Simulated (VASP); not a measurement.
# Si4Ge2Ru (P4/mmm) in VASP: single point with PBE

Aim: the single point of Si4Ge2Ru with PBE.

Everything below comes from runs of VASP 6.6.1. Logs are shortened: lines on timing, memory, paths and dates and some standing lists are left out, and cuts for length are marked.

## 1. The cell of the first run

Symmetry: P4/mmm, No. 123, tetragonal system. Conventional cell: a = 5.052 Å, b = 5.052 Å, c = 4.965 Å, α = 90.00°, β = 90.00°, γ = 90.00°. Within 3.3 Å of Si (site symmetry mmm) lie 2 Ge at 2.48 Å and 2 Si at 2.53 Å and 2 Ru at 2.53 Å. Si (site symmetry 4/mmm) has 2 Ru at 2.48 Å and 4 Ge at 2.53 Å within 3.3 Å. Si (site symmetry 4/mmm) has 4 Si at 2.53 Å within 3.3 Å. Ge (site symmetry mmm) has 4 Si at 2.48 to 2.53 Å within 3.3 Å. Within 3.3 Å of Ru (site symmetry 4/mmm) lie 6 Si at 2.48 to 2.53 Å.

The cell was generated, and may not be a known phase.

## 2. Single point, PBE

INCAR reads:

```
PREC     = Accurate       # precision mode
ENCUT    = 500            # plane-wave cutoff, eV
EDIFF    = 1E-6           # SCF threshold, eV
ISMEAR   = 0              # smearing method
SIGMA    = 0.2            # smearing width, eV
LREAL    = False          # projectors in reciprocal space
LASPH    = True           # aspherical terms in the spheres
NELM     = 120            # most SCF steps
ALGO     = Normal         # electronic algorithm
ISIF     = 2              # what is computed and relaxed
LWAVE    = False          # write WAVECAR
LCHARG   = False          # write CHGCAR
GGA      = PE             # functional
NBANDS   = 38             # bands
GGA_COMPAT= False
```

KPOINTS reads:

```
Automatic mesh
0
Gamma
  3 3 4
```

POSCAR reads:

```
Si4Ge2Ru
1.0
    5.0522679665      0.0000000000      0.0000000000
    0.0000000000      5.0522679665      0.0000000000
    0.0000000000      0.0000000000      4.9652662097
Si Ge Ru
4 2 1
Direct
    0.0000000000      0.5000000000      0.5000000000
    0.5000000000      0.0000000000      0.5000000000
    0.5000000000      0.5000000000      0.0000000000
    0.0000000000      0.0000000000      0.5000000000
    0.0000000000      0.5000000000      0.0000000000
    0.5000000000      0.0000000000      0.0000000000
    0.5000000000      0.5000000000      0.5000000000
```

Potentials or basis: VASP PAW PBE potentials, release 64 (Si, Ge_d, Ru_pv).

The run is started by

```
$ cat potpaw_PBE.64/Si/POTCAR potpaw_PBE.64/Ge_d/POTCAR potpaw_PBE.64/Ru_pv/POTCAR > POTCAR
$ mpirun -np 1 vasp_std > vasp.out
```

OUTCAR:

```text
PREC = Accurate
   ENCUT = 500
   EDIFF = 1E-6
   ISMEAR = 0
   LREAL = False
   LASPH = True
   NELM = 120
   ISIF = 2
   GGA = PE

 ion  position               nearest neighbor table
   1  0.000  0.500  0.500-   5 2.48   5 2.48   7 2.53   4 2.53   4 2.53   7 2.53
   2  0.500  0.000  0.500-   6 2.48   6 2.48   7 2.53   4 2.53   7 2.53   4 2.53
   3  0.500  0.500  0.000-   7 2.48   7 2.48   5 2.53   6 2.53   6 2.53   5 2.53
   4  0.000  0.000  0.500-   1 2.53   2 2.53   1 2.53   2 2.53
   5  0.000  0.500  0.000-   1 2.48   1 2.48   3 2.53   3 2.53
   6  0.500  0.000  0.000-   2 2.48   2 2.48   3 2.53   3 2.53
   7  0.500  0.500  0.500-   3 2.48   3 2.48   1 2.53   2 2.53   2 2.53   1 2.53

  LATTYP: Found a simple tetragonal cell.
 ALAT       =     5.0522679665
 C/A-ratio  =     0.9827796630

  Lattice vectors:

 A1 = (   5.0522679665,   0.0000000000,   0.0000000000)
 A2 = (   0.0000000000,   5.0522679665,   0.0000000000)
 A3 = (   0.0000000000,   0.0000000000,   4.9652662097)

Analysis of symmetry for initial positions (statically):
=====================================================================
 Subroutine PRICEL returns:
 Original cell was already a primitive cell.

 Routine SETGRP: Setting up the symmetry group for a
 simple tetragonal supercell.

 Subroutine GETGRP returns: Found 16 space group operations
 (whereof 16 operations were pure point group operations)
 out of a pool of 16 trial point group operations.

The static configuration has the point symmetry D_4h.

Analysis of symmetry for dynamics (positions and initial velocities):
=====================================================================
 Subroutine PRICEL returns:
 Original cell was already a primitive cell.

 Routine SETGRP: Setting up the symmetry group for a
 simple tetragonal supercell.

 Subroutine GETGRP returns: Found 16 space group operations
 (whereof 16 operations were pure point group operations)
 out of a pool of 16 trial point group operations.

The dynamic configuration has the point symmetry D_4h.

 Subroutine INISYM returns: Found 16 space group operations
 (whereof 16 operations are pure point group operations),
 and found     1 'primitive' translations

----------------------------------------------------------------------------------------

                                     Primitive cell

  volume of cell :     126.7405

  direct lattice vectors                    reciprocal lattice vectors
     5.052267966  0.000000000  0.000000000     0.197930911  0.000000000  0.000000000
     0.000000000  5.052267966  0.000000000     0.000000000  0.197930911  0.000000000
     0.000000000  0.000000000  4.965266210     0.000000000  0.000000000  0.201399071

  length of vectors
     5.052267966  5.052267966  4.965266210     0.197930911  0.197930911  0.201399071

  position of ions in fractional coordinates (direct lattice)
     0.000000000  0.500000000  0.500000000
     0.500000000  0.000000000  0.500000000
     0.500000000  0.500000000  0.000000000
     0.000000000  0.000000000  0.500000000
     0.000000000  0.500000000  0.000000000
     0.500000000  0.000000000  0.000000000
     0.500000000  0.500000000  0.500000000

  ion indices of the primitive-cell ions
   primitive index   ion index
                 1           1
                 2           2
                 3           3
                 4           4
                 5           5
                 6           6
                 7           7

----------------------------------------------------------------------------------------

 KPOINTS: Automatic mesh

Automatic generation of k-mesh.
 Grid dimensions read from file:
 generate k-points for:    3    3    4

 Generating k-lattice:

  Cartesian coordinates                     Fractional coordinates (reciprocal lattice)
     0.065976970  0.000000000  0.000000000     0.333333333  0.000000000  0.000000000
     0.000000000  0.065976970  0.000000000     0.000000000  0.333333333  0.000000000
     0.000000000  0.000000000  0.050349768     0.000000000  0.000000000  0.250000000

  Length of vectors
     0.065976970  0.065976970  0.050349768

  Shift w.r.t. Gamma in fractional coordinates (k-lattice)
     0.000000000  0.000000000  0.000000000

 Subroutine IBZKPT returns following result:
 ===========================================

 Found      9 irreducible k-points:

 Following reciprocal coordinates:
            Coordinates               Weight
  0.000000  0.000000  0.000000      1.000000
  0.333333  0.000000  0.000000      4.000000
  0.333333  0.333333  0.000000      4.000000
  0.000000  0.000000  0.250000      2.000000
  0.333333  0.000000  0.250000      8.000000
  0.333333  0.333333  0.250000      8.000000
  0.000000  0.000000  0.500000      1.000000
  0.333333  0.000000  0.500000      4.000000
  0.333333  0.333333  0.500000      4.000000
   k-points           NKPTS =      9   k-points in BZ     NKDIM =      9   number of bands    NBANDS=     38
   number of dos      NEDOS =    301   number of ions     NIONS =      7
   total plane-waves  NPLWV =  57600
   dimension x,y,z NGX =    40 NGY =   40 NGZ =   36
   dimension x,y,z NGXF=    80 NGYF=   80 NGZF=   72
   ions per type =               4   2   1
   NGX,Y,Z   is equivalent  to a cutoff of  13.16, 13.16, 12.05 a.u.
   NGXF,Y,Z  is equivalent  to a cutoff of  26.32, 26.32, 24.11 a.u.
 SYSTEM =  unknown system
   PREC   = accura    normal or accurate (medium, high low for compatibility)
   ISTART =      0    job   : 0-new  1-cont  2-samecut
   ICHARG =      2    charge: 1-file 2-atom 10-const
   ISPIN  =      1    spin polarized calculation?
   LNONCOLLINEAR =      F non collinear calculations
   LSORBIT =      F    spin-orbit coupling
   LASPH  =      T    aspherical Exc in radial PAW
   ENCUT  =  500.0 eV  36.75 Ry    6.06 a.u.   9.21  9.21  9.05*2*pi/ulx,y,z
   NELM   =    120;   NELMIN=  2; NELMDL= -5     # of ELM steps
   EDIFF  = 0.1E-05   stopping-criterion for ELM
   LREAL  =      F    real-space projection
   EDIFFG = 0.1E-04   stopping-criterion for IOM
   NSW    =      0    number of steps for IOM
   IBRION =     -1    ionic relax: 0-MD 1-quasi-New 2-CG
   NFREE  =      0    steps in history (QN), initial steepest desc. (CG)
   ISIF   =      2    stress and relaxation
   ISYM   =      2    0-nonsym 1-usesym 2-fastsym
   POTIM  = 0.5000    time-step for ionic-motion
   TEBEG  =    0.0;   TEEND  =   0.0 temperature during run
   PSTRESS=    0.0 pullay stress
   NELECT =      58.0000    total number of electrons
   NUPDOWN=      -1.0000    fix difference up-down
   EMIN   =  10.00;   EMAX   =-10.00  energy-range for DOS
   EFERMI =   0.00;   METHOD = LEGACY
   ISMEAR =     0;   SIGMA  =   0.20  broadening in eV -4-tet -1-fermi 0-gaus
   EFERMI_NEDOS =   21; number of points for ismear=-14 and -15
   IALGO  =     38    algorithm
   IMIX   =      4    mixing-type and parameters
     AMIX     =   0.40;   BMIX     =  1.00
     AMIX_MAG =   1.60;   BMIX_MAG =  1.00
  volume/ion in A,a.u.               =      18.11       122.18
  Fermi-wavevector in a.u.,A,eV,Ry     =   1.261573  2.384027 21.654577  1.591567
  Thomas-Fermi vector in A             =   2.395025
   LORBIT       =      0    0 simple, 1 ext, 2 COOP (PROOUT), +10 PAW based schemes
   GGA     = PE    functional components
   LHFCALC =     F    Hartree Fock is set to
   AEXX    =    0.0000 exact exchange contribution
   IVDW    =     0    specifies the selected vdW correction
   LEPSILON=     F    determine dielectric tensor
   LRPA    =     F    only Hartree local field effects (RPA)
 non-spin polarized calculation
 Gauss-broadening in eV      SIGMA  =   0.20
  energy-cutoff  :      500.00
  volume of cell :      126.74
 maximum number of plane-waves:      3242
 NGX is ok and might be reduce to    40

 number of electron      58.0000006 magnetization

 Free energy of the ion-electron system (eV)
  ---------------------------------------------------
  ext. energy  EPLUGINS =         0.00000000
  ---------------------------------------------------
  free energy    TOTEN  =       -36.01240944 eV

  energy without entropy =      -35.89443224  energy(sigma->0) =      -35.95342084

 E-fermi :   6.9915     XC(G=0): -10.7312

 val. band max:        6.9902844290   @ k =   0.3333   0.3333   0.5000
 cond. band min:       6.9954640878   @ k =   0.3333   0.0000   0.2500
 fundamental gap:      0.0051796588
 Fermi energy:         6.9914785860

 k-point     1 :       0.0000    0.0000    0.0000
  band No.  band energies     occupation
      1     -35.0126      2.00000
      2     -34.9983      2.00000
      3     -34.9983      2.00000
      4     -17.5183      2.00000
      5     -17.5053      2.00000
      6     -17.5033      2.00000
[... 30 lines left out ...]
     37      11.7217      0.00000
     38      11.7224      0.00000

 k-point     2 :       0.3333    0.0000    0.0000
  band No.  band energies     occupation
      1     -35.0125      2.00000
      2     -34.9989      2.00000
      3     -34.9982      2.00000
      4     -17.5143      2.00000
      5     -17.5078      2.00000
      6     -17.4999      2.00000
[... 30 lines left out ...]
     37      11.7277      0.00000
     38      12.1487      0.00000

 k-point     3 :       0.3333    0.3333    0.0000
  band No.  band energies     occupation
      1     -35.0125      2.00000
      2     -34.9989      2.00000
      3     -34.9989      2.00000
      4     -17.5121      2.00000
      5     -17.5090      2.00000
      6     -17.5020      2.00000
[... 30 lines left out ...]
     37      11.9838      0.00000
[... 166 lines left out ...]
 k-point     8 :       0.3333    0.0000    0.5000
  band No.  band energies     occupation
      1     -35.0137      2.00000
      2     -34.9989      2.00000
      3     -34.9982      2.00000
      4     -17.5141      2.00000
      5     -17.5076      2.00000
      6     -17.4978      2.00000
[... 30 lines left out ...]
     37      11.4523      0.00000
     38      13.0387      0.00000

 k-point     9 :       0.3333    0.3333    0.5000
  band No.  band energies     occupation
      1     -35.0137      2.00000
      2     -34.9989      2.00000
      3     -34.9989      2.00000
      4     -17.5120      2.00000
      5     -17.5087      2.00000
      6     -17.5007      2.00000
[... 30 lines left out ...]
     37      10.9124      0.00000
     38      12.2220      0.00000

------------------------ aborting loop because EDIFF is reached ----------------------------------------

  FORCE on cell =-STRESS in cart. coord.  units (eV):
  Direction    XX          YY          ZZ          XY          YZ          ZX
  --------------------------------------------------------------------------------------
  -------------------------------------------------------------------------------------
  Total        0.0083197      0.0083197      0.3286741      0.0000000      0.0000000      0.0000000
  in kB        0.1051731      0.1051731      4.1549025      0.0000000      0.0000000      0.0000000
  external PRESSURE =       1.4550829 kB  Pullay stress =       0.0000000 kB

 VOLUME and BASIS-vectors are now :
 -----------------------------------------------------------------------------
  energy-cutoff  :      500.00
  volume of cell :      126.74
      direct lattice vectors                 reciprocal lattice vectors
     5.052267966  0.000000000  0.000000000     0.197930911  0.000000000  0.000000000
     0.000000000  5.052267966  0.000000000     0.000000000  0.197930911  0.000000000
     0.000000000  0.000000000  4.965266210     0.000000000  0.000000000  0.201399071

 POSITION                                       TOTAL-FORCE (eV/Angst)
 -----------------------------------------------------------------------------------
      0.00000      2.52613      2.48263         0.000000      0.000000      0.000000
      2.52613      0.00000      2.48263         0.000000      0.000000      0.000000
      2.52613      2.52613      0.00000         0.000000      0.000000      0.000000
      0.00000      0.00000      2.48263         0.000000      0.000000      0.000000
      0.00000      2.52613      0.00000         0.000000      0.000000      0.000000
      2.52613      0.00000      0.00000         0.000000      0.000000      0.000000
      2.52613      2.52613      2.48263         0.000000      0.000000      0.000000
 -----------------------------------------------------------------------------------
    total drift:                               -0.000000      0.000000     -0.000000

  FREE ENERGIE OF THE ION-ELECTRON SYSTEM (eV)
  ---------------------------------------------------
  free  energy   TOTEN  =       -36.0124094394 eV

  energy  without entropy=      -35.8944322436  energy(sigma->0) =      -35.95342084
```

It took 50 s on 1 thread of Intel Xeon 8481C, shared host; peak memory 0.24 GiB.

Results:

* Free energy: -36.0124 eV
* Pressure: 0.1 GPa
* Band gap on the k mesh: zero (bands 29 and 30 overlap by 0.71 eV)

Caveat: the k points lie up to 0.41 Å⁻¹ apart, too coarse for converged energies and pressures of a metal.
